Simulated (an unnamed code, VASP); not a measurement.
One calculation of CeRe2, two programs

Contents of POSCAR:

```
CeRe2
1.0
    0.0000000000      3.0858060000      3.0858060000
    3.0858060000      0.0000000000      3.0858060000
    3.0858060000      3.0858060000      0.0000000000
Ce Re
1 2
Direct
    0.0000000000      0.0000000000      0.0000000000
    0.2500000000      0.2500000000      0.2500000000
    0.7500000000      0.7500000000      0.7500000000
```

File INCAR.step1:

```
SYSTEM = CeRe2
ALGO     = Normal         ! electronic algorithm
EDIFF    = 1E-5           ! SCF threshold, eV
ENCUT    = 800            ! plane-wave cutoff, eV
GGA      = PE             ! functional
GGA_COMPAT= .FALSE.      
ISMEAR   = 1              ! smearing method
LASPH    = .TRUE.         ! aspherical terms in the spheres
LCHARG   = .FALSE.        ! write CHGCAR
LMAXMIX  = 6              ! l up to which the mixer works
LREAL    = .FALSE.        ! projectors in reciprocal space
LWAVE    = .TRUE.         ! write WAVECAR
NBANDS   = 20             ! bands
NELM     = 200            ! most SCF steps
PREC     = Accurate       ! precision mode
SIGMA    = 0.0635         ! smearing width, eV
```

File INCAR.step2:

```
SYSTEM = CeRe2
ALGO     = Normal         ! electronic algorithm
EDIFF    = 1E-6           ! SCF threshold, eV
ENCUT    = 800            ! plane-wave cutoff, eV
GGA_COMPAT= .FALSE.      
ISIF     = 2              ! what is computed and relaxed
ISMEAR   = 1              ! smearing method
ISTART   = 1            
LASPH    = .TRUE.         ! aspherical terms in the spheres
LCHARG   = .FALSE.        ! write CHGCAR
LMAXMIX  = 6              ! l up to which the mixer works
LMIXTAU  = .TRUE.       
LREAL    = .FALSE.        ! projectors in reciprocal space
LWAVE    = .FALSE.        ! write WAVECAR
METAGGA  = R2SCAN         ! meta-GGA
NBANDS   = 20             ! bands
NELM     = 200            ! most SCF steps
PREC     = Accurate       ! precision mode
SIGMA    = 0.0635         ! smearing width, eV
```

KPOINTS

```
k-points
0
G
  7 7 7
  0 0 0
```

Input for the unnamed code:

```yaml
crystal:
  lattice:
    - [0.0, 3.085806, 3.085806]
    - [3.085806, 0.0, 3.085806]
    - [3.085806, 3.085806, 0.0]
  atoms:
    - { symbol: Ce, position: [0.0, 0.0, 0.0] }
    - { symbol: Re, position: [0.25, 0.25, 0.25] }
    - { symbol: Re, position: [0.75, 0.75, 0.75] }
kpoints:
  mp_grid: { grid: [7, 7, 7], shift: [0, 0, 0] }
  band_path:
    path:
      - [0.0, 0.0, 0.0]
      - [0.5, 0.0, 0.5]
      - [0.625, 0.25, 0.625]
      - [0.375, 0.375, 0.75]
      - [0.0, 0.0, 0.0]
      - [0.5, 0.5, 0.5]
      - [0.5, 0.25, 0.75]
      - [0.5, 0.0, 0.5]
    npoints: 8
magnetization:
  spin_polarized: false
scf:
  occupations: { method: methfessel_paxton, width: 0.0635 }
  lower_state_search: "off"
  max_iter: 200
hamiltonian:
  pseudopotentials: { kind: paw }
  xc: r2scan
basis:
  ecutwfc: 500
  fft_grid_basis: typed
output:
  forces: true
  stress: true
  eigenvalues: true
  bader: true
  populations: true
  elf: true
  write_potential: true
  volumetric_format: npy
  dos:
    e_range: [-12, 8]
    de: 0.05
    projected: { site_lists: { Ce: [Ce], Re: [Re] } }
checkpoint:
  read: saved_state
```

Alike in both runs: task single point; functional r2SCAN; k mesh 7 × 7 × 7; occupations methfessel-paxton of order 1, width 0.0635 eV; no spin polarisation.

|  | VASP | unnamed code |
| --- | --- | --- |
| version | VASP 6.6.1 | unnamed code |
| potentials or method | VASP PAW PBE potentials, release 64 (Ce, Re) | PAW plane waves |
| plane-wave cutoff (eV) | 800 | 500 |
| valence electrons in the cell | 26 | 42 |

|  | VASP | unnamed code | unnamed code less VASP |
| --- | --- | --- | --- |
| pressure (GPa) | -1.7 | -2.6 | -0.92 |

VASP's potentials were made for PBE, not for r2SCAN. The functional is the same, so the differences come from potentials, cutoffs and numerics. VASP's potentials hold 26 valence electrons a cell and the unnamed code's 42, so a difference there can come from the potentials and not from the codes.

Neither program's run includes spin-orbit coupling.
